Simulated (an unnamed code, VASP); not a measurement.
## Two plane-wave programs on NaB4

INCAR

```
SYSTEM = NaB4
PREC = Accurate
ENCUT = 970
EDIFF = 1E-7
ISMEAR = 0
SIGMA = 0.1
LREAL = .FALSE.
LASPH = .TRUE.
NELM = 120
ALGO = Normal
ISIF = 3
LWAVE = .FALSE.
LCHARG = .FALSE.
GGA = PE
IBRION = 2
NSW = 90
EDIFFG = -0.04
GGA_COMPAT = .FALSE.
NELMIN = 4
```

File KPOINTS:

```
regular mesh
0
G
  6 6 4
  0 0 0
```

POSCAR

```
NaB4
1.0
    2.8576189400      0.0000000000      0.0000000000
    0.0000000000      3.0507352400      0.0000000000
    0.0000000000      0.0000000000      5.2840275800
Na B
1 4
Direct
    0.5000000000      0.5000000000      0.5000000000
    0.0000000000      0.5000000000      0.8333333300
    0.0000000000      0.0000000000      0.3333333300
    0.0000000000      0.0000000000      0.6666666700
    0.0000000000      0.5000000000      0.1666666700
```

Input for the unnamed code:

```yaml
crystal:
  lattice:
    - [2.85761894, 0.0, 0.0]
    - [0.0, 3.05073524, 0.0]
    - [0.0, 0.0, 5.28402758]
  atoms:
    - { symbol: Na, position: [0.5, 0.5, 0.5] }
    - { symbol: B, position: [0.0, 0.5, 0.83333333] }
    - { symbol: B, position: [0.0, 0.0, 0.33333333] }
    - { symbol: B, position: [0.0, 0.0, 0.66666667] }
    - { symbol: B, position: [0.0, 0.5, 0.16666667] }
basis:
  ecutwfc: 420
kpoints:
  mp_grid: { grid: [6, 6, 4] }
hamiltonian:
  xc: pbe
scf:
  occupations: { method: gaussian, width: 0.1 }
  lower_state_search: "off"
output:
  forces: true
  stress: true
  eigenvalues: true
relax:
  adjacent_minimum: "off"
  f_tol: 0.04
  max_steps: 70
  cell: { stress_tol: 0.4 }
```

Alike in both runs: task relaxation of cell and atoms; functional PBE; k mesh 6 × 6 × 4; occupations gaussian, width 0.1 eV; no spin polarisation.

|  | VASP | unnamed code |
| --- | --- | --- |
| version | VASP 6.6.1 | unnamed code |
| potentials or method | VASP PAW PBE potentials, release 64 (Na_sv, B), cutoff 970 eV | scalar-relativistic, plane waves, PAW |
| valence electrons in the cell | 21 | 21 |

The unnamed code gave:

```
gap on the k mesh at the Fermi level, each at its own relaxed structure (eV) : none
relaxed volume (Å³/atom)                                                     : 13.60
relaxed length of the cell vector where the two differ most in proportion (Å)              : 4.533
```

**Question.** What did VASP give for the same quantities?

**Answer.** gap on the k mesh at the Fermi level, each at its own relaxed structure (eV): none; relaxed volume (Å³/atom): 13.09; relaxed length of the cell vector where the two differ most in proportion (Å): 3.605.

A gap of «none» marks a metal or a gap that the smearing closes. One of these differences is far larger than is usual between the two programs; its cause wasn't traced.

The k mesh is coarse, so the values compare programs but aren't converged. Noted on VASP's run: the volume moved by over 15 %.

Time and hardware:

- unnamed code: 27 s of wall time on 1 thread of an AMD EPYC 9R14 (Zen 4), started by `dft run input.yaml --threads 1 --pin off --max-ram 2048MiB --backend cpu --events-out ev --progress --plain --runs-dir out`.

Each run was timed once on a host shared with other jobs, which can slow it. The unnamed code's time covers its whole relaxation, of 21 steps. The unnamed code was a development build. These times show the scale of the cost.
